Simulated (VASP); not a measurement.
# Cd (Fm-3m) in VASP: a series of runs

Cd is run at these levels: RPBE+D3(BJ), RPBE+D4; tasks: phonons, elastic constants.

Program: VASP 6.6.1. These are calculated values, not measurements. Logs are shortened: lines on timing, memory, paths and dates and some standing lists are left out, and cuts for length are marked.

**1. The cell of the first run**

It takes space group Fm-3m (No. 225, cubic). Conventional cell: a = 4.436 Å, b = 4.436 Å, c = 4.436 Å, α = 90.00°, β = 90.00°, γ = 90.00°. Within 4.1 Å of Cd (site symmetry m-3m) lie 12 Cd at 3.14 Å.

This isn't the form of Cd at room conditions, which is hcp.

**2. Phonons, RPBE+D3(BJ)**

Input file INCAR:

```
SYSTEM = Cd
  ALGO = Normal
  EDIFF = 1E-8
  ENCUT = 500
  GGA = RP
  GGA_COMPAT = .False.
  IBRION = 6
  ISIF = 2
  ISMEAR = 1
  IVDW = 12
  LASPH = .True.
  LCHARG = .False.
  LREAL = .False.
  LWAVE = .False.
  NELM = 120
  NFREE = 2
  NSW = 1
  POTIM = 0.015
  PREC = Accurate
  SIGMA = 0.15
```

Input file KPOINTS:

```
k-points
0
Gamma
  8 8 8
  0 0 0
```

Input file POSCAR:

```
Cd
1.0
    0.0000000000      2.2181497500      2.2181497500
    2.2181497500      0.0000000000      2.2181497500
    2.2181497500      2.2181497500      0.0000000000
Cd
1
Direct
    0.0000000000      0.0000000000      0.0000000000
```

Potentials or basis: VASP PAW PBE potentials, release 64 (Cd).

On the command line:

```sh
> cat potpaw_PBE.64/Cd/POTCAR > POTCAR
> mpirun -np 1 vasp_std > vasp.out
```

OUTCAR:

```text
SYSTEM = Cd
   EDIFF = 1E-8
   ENCUT = 500
   GGA = RP
   IBRION = 6
   ISIF = 2
   ISMEAR = 1
   IVDW = 12
   LASPH = .True.
   LREAL = .False.
   NELM = 120
   NFREE = 2
   NSW = 1
   POTIM = 0.015
   PREC = Accurate
 IVDW          = 12

 ion  position               nearest neighbor table
   1  0.000  0.000  0.000-

  LATTYP: Found a face centered cubic cell.
 ALAT       =     4.4362995000

  Lattice vectors:

 A1 = (   0.0000000000,   2.2181497500,   2.2181497500)
 A2 = (   2.2181497500,   0.0000000000,   2.2181497500)
 A3 = (   2.2181497500,   2.2181497500,   0.0000000000)

Analysis of symmetry for initial positions (statically):
=====================================================================
 Subroutine PRICEL returns:
 Original cell was already a primitive cell.

 Routine SETGRP: Setting up the symmetry group for a
 face centered cubic supercell.

 Subroutine GETGRP returns: Found 48 space group operations
 (whereof 48 operations were pure point group operations)
 out of a pool of 48 trial point group operations.

The static configuration has the point symmetry O_h .

Analysis of symmetry for dynamics (positions and initial velocities):
=====================================================================
 Subroutine PRICEL returns:
 Original cell was already a primitive cell.

 Routine SETGRP: Setting up the symmetry group for a
 face centered cubic supercell.

 Subroutine GETGRP returns: Found 48 space group operations
 (whereof 48 operations were pure point group operations)
 out of a pool of 48 trial point group operations.

The dynamic configuration has the point symmetry O_h .

 Subroutine INISYM returns: Found 48 space group operations
 (whereof 48 operations are pure point group operations),
 and found     1 'primitive' translations

----------------------------------------------------------------------------------------

                                     Primitive cell

  volume of cell :      21.8274

  direct lattice vectors                    reciprocal lattice vectors
     0.000000000  2.218149750  2.218149750    -0.225413095  0.225413095  0.225413095
     2.218149750  0.000000000  2.218149750     0.225413095 -0.225413095  0.225413095
     2.218149750  2.218149750  0.000000000     0.225413095  0.225413095 -0.225413095

  length of vectors
     3.136937460  3.136937460  3.136937460     0.390426933  0.390426933  0.390426933

  position of ions in fractional coordinates (direct lattice)
     0.000000000  0.000000000  0.000000000

  ion indices of the primitive-cell ions
   primitive index   ion index
                 1           1

----------------------------------------------------------------------------------------

 KPOINTS: k-points

Automatic generation of k-mesh.
 Grid dimensions read from file:
 generate k-points for:    8    8    8

 Generating k-lattice:

  Cartesian coordinates                     Fractional coordinates (reciprocal lattice)
    -0.028176637  0.028176637  0.028176637     0.125000000  0.000000000  0.000000000
     0.028176637 -0.028176637  0.028176637     0.000000000  0.125000000  0.000000000
     0.028176637  0.028176637 -0.028176637     0.000000000  0.000000000  0.125000000

  Length of vectors
     0.048803367  0.048803367  0.048803367

  Shift w.r.t. Gamma in fractional coordinates (k-lattice)
     0.000000000  0.000000000  0.000000000

 Subroutine IBZKPT returns following result:
 ===========================================

 Found     29 irreducible k-points:

 Following reciprocal coordinates:
            Coordinates               Weight
  0.000000  0.000000  0.000000      1.000000
  0.125000  0.000000  0.000000      8.000000
  0.250000  0.000000  0.000000      8.000000
  0.375000  0.000000  0.000000      8.000000
  0.500000  0.000000  0.000000      4.000000
  0.125000  0.125000  0.000000      6.000000
[... 16 lines left out ...]
  0.500000  0.250000  0.125000     48.000000
 -0.375000  0.250000  0.125000     24.000000
 [... further k-points ...]
   k-points           NKPTS =     29   k-points in BZ     NKDIM =     29   number of bands    NBANDS=     10
   number of dos      NEDOS =    301   number of ions     NIONS =      1
   total plane-waves  NPLWV =  13824
   dimension x,y,z NGX =    24 NGY =   24 NGZ =   24
   dimension x,y,z NGXF=    48 NGYF=   48 NGZF=   48
   ions per type =               1
   NGX,Y,Z   is equivalent  to a cutoff of  12.72, 12.72, 12.72 a.u.
   NGXF,Y,Z  is equivalent  to a cutoff of  25.44, 25.44, 25.44 a.u.
 SYSTEM =  Cd
   PREC   = accura    normal or accurate (medium, high low for compatibility)
   ISTART =      0    job   : 0-new  1-cont  2-samecut
   ICHARG =      2    charge: 1-file 2-atom 10-const
   ISPIN  =      1    spin polarized calculation?
   LNONCOLLINEAR =      F non collinear calculations
   LSORBIT =      F    spin-orbit coupling
   LASPH  =      T    aspherical Exc in radial PAW
   ENCUT  =  500.0 eV  36.75 Ry    6.06 a.u.   5.72  5.72  5.72*2*pi/ulx,y,z
   NELM   =    120;   NELMIN=  2; NELMDL= -5     # of ELM steps
   EDIFF  = 0.1E-07   stopping-criterion for ELM
   LREAL  =      F    real-space projection
   EDIFFG = 0.1E-06   stopping-criterion for IOM
   NSW    =     49    number of steps for IOM
   IBRION =      6    ionic relax: 0-MD 1-quasi-New 2-CG
   NFREE  =      2    steps in history (QN), initial steepest desc. (CG)
   ISIF   =      2    stress and relaxation
   ISYM   =      2    0-nonsym 1-usesym 2-fastsym
   POTIM  = 0.0150    time-step for ionic-motion
   TEBEG  =    0.0;   TEEND  =   0.0 temperature during run
   PSTRESS=    0.0 pullay stress
   NELECT =      12.0000    total number of electrons
   NUPDOWN=      -1.0000    fix difference up-down
   EMIN   =  10.00;   EMAX   =-10.00  energy-range for DOS
   EFERMI =   0.00;   METHOD = LEGACY
   ISMEAR =     1;   SIGMA  =   0.15  broadening in eV -4-tet -1-fermi 0-gaus
   EFERMI_NEDOS =   21; number of points for ismear=-14 and -15
   IALGO  =     38    algorithm
   IMIX   =      4    mixing-type and parameters
     AMIX     =   0.40;   BMIX     =  1.00
     AMIX_MAG =   1.60;   BMIX_MAG =  1.00
  volume/ion in A,a.u.               =      21.83       147.30
  Fermi-wavevector in a.u.,A,eV,Ry     =   1.341120  2.534350 24.471486  1.798604
  Thomas-Fermi vector in A             =   2.469379
   LORBIT       =      0    0 simple, 1 ext, 2 COOP (PROOUT), +10 PAW based schemes
   GGA     = RP    functional components
   LHFCALC =     F    Hartree Fock is set to
   AEXX    =    0.0000 exact exchange contribution
   IVDW    =    12    specifies the selected vdW correction
   LEPSILON=     F    determine dielectric tensor
   LRPA    =     F    only Hartree local field effects (RPA)
 finite differences with symmetry
 non-spin polarized calculation
 Methfessel and Paxton  Order N= 1 SIGMA  =   0.15
  energy-cutoff  :      500.00
  volume of cell :       21.83
 maximum number of plane-waves:       568
   NGX = 11   NGY = 11   NGZ = 11

--------------------------------------- Ionic step        1  -------------------------------------------

 number of electron      12.0000003 magnetization

 Free energy of the ion-electron system (eV)
  ---------------------------------------------------
  ext. energy  EPLUGINS =         0.00000000
  ---------------------------------------------------
  free energy    TOTEN  =        -0.31336585 eV

  energy without entropy =       -0.31239706  energy(sigma->0) =       -0.31304292

------------------------ aborting loop because EDIFF is reached ----------------------------------------

 Edisp (eV)   -2.08818

 E8    (eV) :    -1.3583
[... 69 lines left out ...]
--------------------------------------- Ionic step        3  -------------------------------------------

 number of electron      12.0000002 magnetization

 Free energy of the ion-electron system (eV)
  ---------------------------------------------------
  ext. energy  EPLUGINS =         0.00000000
  ---------------------------------------------------
  free energy    TOTEN  =        -0.31336418 eV

  energy without entropy =       -0.31239539  energy(sigma->0) =       -0.31304125

 E-fermi :   2.6904     XC(G=0): -10.8621

 val. band max:        2.5885284499   @ k =  -0.3750   0.3750   0.1250
 cond. band min:       2.7536323976   @ k =   0.5000   0.1250   0.0000
 fundamental gap:      0.1651039477
 Fermi energy:         2.6903653102

 k-point     1 :       0.0000    0.0000    0.0000
  band No.  band energies     occupation
      1      -6.1927      2.00000
      2      -6.1927      2.00000
      3      -6.1927      2.00000
      4      -5.7861      2.00000
      5      -5.7420      2.00000
      6      -5.7420      2.00000
      7      16.8351      0.00000
      8      17.9814      0.00000
      9      17.9814      0.00000
     10      17.9814      0.00000
[... 287 lines left out ...]
 k-point    24 :      -0.3750    0.2500    0.1250
  band No.  band energies     occupation
      1      -6.4192      2.00000
      2      -6.3157      2.00000
      3      -5.8854      2.00000
      4      -5.8118      2.00000
      5      -5.3997      2.00000
      6       2.1678      2.00001
      7       2.3772      2.01192
      8      10.2765      0.00000
      9      10.9921      0.00000
     10      17.1863      0.00000

 [... further k-points ...]

------------------------ aborting loop because EDIFF is reached ----------------------------------------

 Edisp (eV)   -2.08818

 E8    (eV) :    -1.3583
[... 24 lines left out ...]
  FREE ENERGIE OF THE ION-ELECTRON SYSTEM (eV)
  ---------------------------------------------------
  free  energy   TOTEN  =        -2.4015478234 eV

  energy  without entropy=       -2.4005790285  energy(sigma->0) =       -2.40122489

 INTERNAL STRAIN TENSORS FROM DISPLACED ATOMS
 ============================================

 INTERNAL STRAIN TENSOR FOR ION    1 for displacements in x,y,z  (eV/Angst):
          X           Y           Z          XY          YZ          ZX
  --------------------------------------------------------------------------------
  x     0.00000     0.00000     0.00000     0.00000     0.00000     0.00000
  y     0.00000     0.00000     0.00000     0.00000     0.00000     0.00000
  z     0.00000     0.00000     0.00000     0.00000     0.00000     0.00000

 Eigenvectors and eigenvalues of the dynamical matrix
 ----------------------------------------------------

   1 f  =    0.000000 THz     0.000000 2PiTHz    0.000000 cm-1     0.000000 meV
             X         Y         Z           dx          dy          dz
      0.000000  0.000000  0.000000     0.990992   -0.133918    0.000000

   2 f  =    0.000000 THz     0.000000 2PiTHz    0.000000 cm-1     0.000000 meV
             X         Y         Z           dx          dy          dz
      0.000000  0.000000  0.000000    -0.133918   -0.990992    0.000000

   3 f  =    0.000000 THz     0.000000 2PiTHz    0.000000 cm-1     0.000000 meV
             X         Y         Z           dx          dy          dz
      0.000000  0.000000  0.000000     0.000000    0.000000    1.000000

 ELASTIC MODULI CONTR FROM IONIC RELAXATION (kBar)
 Direction    XX          YY          ZZ          XY          YZ          ZX
 --------------------------------------------------------------------------------
 XX           0.0000      0.0000      0.0000      0.0000      0.0000      0.0000
 YY           0.0000      0.0000      0.0000      0.0000      0.0000      0.0000
 ZZ           0.0000      0.0000      0.0000      0.0000      0.0000      0.0000
 XY           0.0000      0.0000      0.0000      0.0000      0.0000      0.0000
 YZ           0.0000      0.0000      0.0000      0.0000      0.0000      0.0000
 ZX           0.0000      0.0000      0.0000      0.0000      0.0000      0.0000
 --------------------------------------------------------------------------------
```

Wall time 20 s (1 thread of Intel Xeon 8259CL, shared host); peak memory 0.15 GiB.

What came out:

* Dispersion energy per atom: -2.088 eV

Caveat: the cell stands under pressure or tension, which shifts response properties; the PAW data sets were made with another functional, which shifts forces and pressure a little.

**3. Elastic constants, RPBE+D4**

Input file INCAR:

```
SYSTEM = Cd
ALGO     = Normal         ! electronic algorithm
EDIFF    = 1E-8           ! SCF threshold, eV
ENCUT    = 500            ! plane-wave cutoff, eV
GGA      = RP             ! functional
GGA_COMPAT= .False.      
IBRION   = 6              ! ionic algorithm
ISIF     = 3              ! what is computed and relaxed
ISMEAR   = -1             ! smearing method
IVDW     = 13             ! dispersion correction
LASPH    = .True.         ! aspherical terms in the spheres
LCHARG   = .False.        ! write CHGCAR
LREAL    = .False.        ! projectors in reciprocal space
LWAVE    = .False.        ! write WAVECAR
NELM     = 120            ! most SCF steps
NFREE    = 2            
NSW      = 1              ! ionic steps
POTIM    = 0.015          ! step
PREC     = Accurate       ! precision mode
SIGMA    = 0.15           ! smearing width, eV
```

Input file KPOINTS:

```
k-points
0
Gamma
  7 7 7
  0 0 0
```

POSCAR is that of step 2.

Potentials or basis: VASP PAW PBE potentials, release 64 (Cd).

On the command line:

```sh
> cat potpaw_PBE.64/Cd/POTCAR > POTCAR
> mpirun -np 1 vasp_std > vasp.out
```

OUTCAR:

```text
SYSTEM = Cd
   EDIFF = 1E-8
   ENCUT = 500
   GGA = RP
   IBRION = 6
   ISIF = 3
   ISMEAR = -1
   IVDW = 13
   LASPH = .True.
   LREAL = .False.
   NELM = 120
   NFREE = 2
   NSW = 1
   POTIM = 0.015
   PREC = Accurate

 ion  position               nearest neighbor table
   1  0.000  0.000  0.000-

  LATTYP: Found a face centered cubic cell.
 ALAT       =     4.4362995000

  Lattice vectors:

 A1 = (   0.0000000000,   2.2181497500,   2.2181497500)
 A2 = (   2.2181497500,   0.0000000000,   2.2181497500)
 A3 = (   2.2181497500,   2.2181497500,   0.0000000000)

[... 682 lines left out ...]
  x    -0.00000    -0.00000     0.00000     0.00000     0.00000    -0.00000
  y    -0.00000    -0.00000    -0.00000    -0.00000    -0.00000    -0.00000
  z     0.00000     0.00000    -0.00000     0.00000    -0.00000     0.00000

 INTERNAL STRAIN TENSORS FROM DISPLACED ATOMS
 ============================================

 INTERNAL STRAIN TENSOR FOR ION    1 for displacements in x,y,z  (eV/Angst):
          X           Y           Z          XY          YZ          ZX
  --------------------------------------------------------------------------------
  x     0.00000     0.00000     0.00000     0.00000     0.00000     0.00000
  y     0.00000     0.00000     0.00000     0.00000     0.00000     0.00000
  z     0.00000     0.00000     0.00000     0.00000     0.00000     0.00000

 Eigenvectors and eigenvalues of the dynamical matrix
 ----------------------------------------------------

   1 f/i=    0.000000 THz     0.000000 2PiTHz    0.000000 cm-1     0.000000 meV
             X         Y         Z           dx          dy          dz
      0.000000  0.000000  0.000000     0.607450   -0.794358    0.000000

   2 f/i=    0.000000 THz     0.000000 2PiTHz    0.000000 cm-1     0.000000 meV
             X         Y         Z           dx          dy          dz
      0.000000  0.000000  0.000000    -0.794358   -0.607450    0.000000

   3 f/i=    0.000000 THz     0.000000 2PiTHz    0.000000 cm-1     0.000000 meV
             X         Y         Z           dx          dy          dz
      0.000000  0.000000  0.000000     0.000000    0.000000    1.000000

--------------------------------------------------------------------------------------------------------

 ELASTIC MODULI CONTR FROM IONIC RELAXATION (kBar)
 Direction    XX          YY          ZZ          XY          YZ          ZX
 --------------------------------------------------------------------------------
 XX           0.0000      0.0000      0.0000      0.0000      0.0000      0.0000
 YY           0.0000      0.0000      0.0000      0.0000      0.0000      0.0000
 ZZ           0.0000      0.0000      0.0000      0.0000      0.0000      0.0000
 XY           0.0000      0.0000      0.0000      0.0000      0.0000      0.0000
 YZ           0.0000      0.0000      0.0000      0.0000      0.0000      0.0000
 ZX           0.0000      0.0000      0.0000      0.0000      0.0000      0.0000
 --------------------------------------------------------------------------------

 TOTAL ELASTIC MODULI (kBar)
 Direction    XX          YY          ZZ          XY          YZ          ZX
 --------------------------------------------------------------------------------
 XX        1088.3805    226.1628    226.1628     -0.0000      0.0000      0.0000
 YY         226.1628   1088.3805    226.1628      0.0000      0.0000      0.0000
 ZZ         226.1628    226.1628   1088.3805      0.0000      0.0000     -0.0000
 XY          -0.0000      0.0000      0.0000    383.1351      0.0000      0.0000
 YZ           0.0000      0.0000      0.0000      0.0000    383.1351     -0.0000
 ZX           0.0000      0.0000     -0.0000      0.0000     -0.0000    383.1351
 --------------------------------------------------------------------------------
```

stdout:

```text
POSCAR found type information on POSCAR Cd
 POSCAR found :  1 types and       1 ions
 scaLAPACK will be used
 -----------------------------------------------------------------------------
|                                                                             |
|                                                                             |
|     You enforced a specific xc type in the INCAR file but a different       |
|     I HOPE YOU KNOW WHAT YOU ARE DOING!                                     |
|                                                                             |
 -----------------------------------------------------------------------------

 LDA part: xc-table for (Slater+PW92), standard interpolation
 POSCAR, INCAR and KPOINTS ok, starting setup
 FFT: planning ... GRIDC
 FFT: planning ... GRID_SOFT
 FFT: planning ... GRID
 WAVECAR not read
 entering main loop
 Found     1 degrees of freedom:
 Adding 6 more for cell shape distortion
 Finite differences POTIM= 0.01500 DOF=   7
 bond charge predicted
 Finite differences progress:
 bond charge predicted
 Finite differences progress:
 bond charge predicted
 Finite differences progress:
 bond charge predicted
 Finite differences progress:
 bond charge predicted
 Finite differences progress:
 bond charge predicted
 Finite differences progress:
 bond charge predicted
 Finite differences progress:
 bond charge predicted
 Finite differences progress:
 bond charge predicted
 Finite differences progress:
 bond charge predicted
 Finite differences progress:
 bond charge predicted
 Finite differences progress:
 bond charge predicted
 Finite differences progress:
 bond charge predicted
 Finite differences progress:
 bond charge predicted
 Finite differences progress:
```

It took 52 s on 1 thread of Intel Xeon 6975P-C (Granite Rapids), shared host; peak memory 0.17 GiB.

Results:

```
Elastic constants C11, C12, C44 : 108, 22, 38 GPa
Voigt bulk modulus              : 51 GPa
Dispersion energy per atom      : -0.787 eV
```

Elastic tensor in Voigt notation (GPa, in the Cartesian axes of the cell as first typed):
```
108  22  22   0   0   0
 22 108  22   0   0   0
 22  22 108   0   0   0
  0   0   0  38   0   0
  0   0   0   0  38   0
  0   0   0   0   0  38
```

Clamped-ion elastic tensor (GPa):
```
108  22  22   0   0   0
 22 108  22   0   0   0
 22  22 108   0   0   0
  0   0   0  38   0   0
  0   0   0   0  38   0
  0   0   0   0   0  38
```

Note on the elastic constants: the cell is under a tension of 0.55 GPa (a pressure of −0.55 GPa), the mean of the first three numbers on the first "in kB" line of OUTCAR. With IBRION = 6, VASP's tables follow a convention in which the nine constants of the upper-left block (C11, C12, …, C33) lack the cell's pressure, while stability, moduli and sound speeds follow from the slopes of stress against strain, which include it. So 0.55 GPa was taken from those nine, and the others, such as C44, are unchanged. That makes C11 108 GPa in place of 109. The table in the OUTCAR excerpt is as VASP printed it.

Caveat: the PAW data sets were made with another functional, which shifts forces and pressure a little.
